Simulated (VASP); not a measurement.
Here is a VASP 6.6.1 calculation.

The input INCAR:

```
PREC = Accurate ; ENCUT = 520
EDIFF = 1E-7 ; ISMEAR = 0
SIGMA = 0.05 ; LREAL = Auto
LASPH = T ; NELM = 100
ALGO = Normal ; ISIF = 2
LWAVE = F ; LCHARG = F
GGA = PE ; NBANDS = 42
NELECT = 56.0
```

File KPOINTS:

```
regular mesh
0
Gamma
  6 6 6
```

POSCAR

```
B8N7
1.0
   -1.2770455854     -2.2119078376     -4.2240394007
   -1.2770455854     -2.2119078376      4.2240394007
   -2.5540911709      4.4238156750      0.0000000000
B N
8 7
Direct
    0.6667526990      0.6665806343      0.8333333333
    0.6667526990      0.6665806343      0.3333333333
    0.1667526990      0.1665806343      0.8333333333
    0.1667526990      0.1665806343      0.3333333333
    0.0834193657      0.5832473010      0.1666666667
    0.0834193657      0.5832473010      0.6666666667
    0.5834193657      0.0832473010      0.1666666667
    0.5834193657      0.0832473010      0.6666666667
    0.7749634139      0.4001354785      0.5437747231
    0.3540806343      0.9792526990      0.8333333333
    0.3540806343      0.9792526990      0.3333333333
    0.2707473010      0.3959193657      0.1666666667
    0.2707473010      0.3959193657      0.6666666667
    0.7707473010      0.8959193657      0.1666666667
    0.7707473010      0.8959193657      0.6666666667
```

Potentials or basis: VASP PAW PBE potentials, release 64 (B, N).

Launch:

```console
$ cat potpaw_PBE.64/B/POTCAR potpaw_PBE.64/N/POTCAR > POTCAR
$ mpirun -np 1 vasp_std > vasp.out
```

(1) Predict the largest force.

Answers

(1) 16.312 eV/Å.

Caveat: the cell carries a net charge on a neutralising background, which shifts energy and pressure; the cell differs from its parent crystal (atoms taken out, atom 9 moved 0.500 of the way to it and +0.350 Å across, host rigid).

The PBE single point behind this (15 atoms in its input) needed 27 min of wall time on one MPI rank of Intel Xeon 8259CL. The machine was shared, so the time is rough.
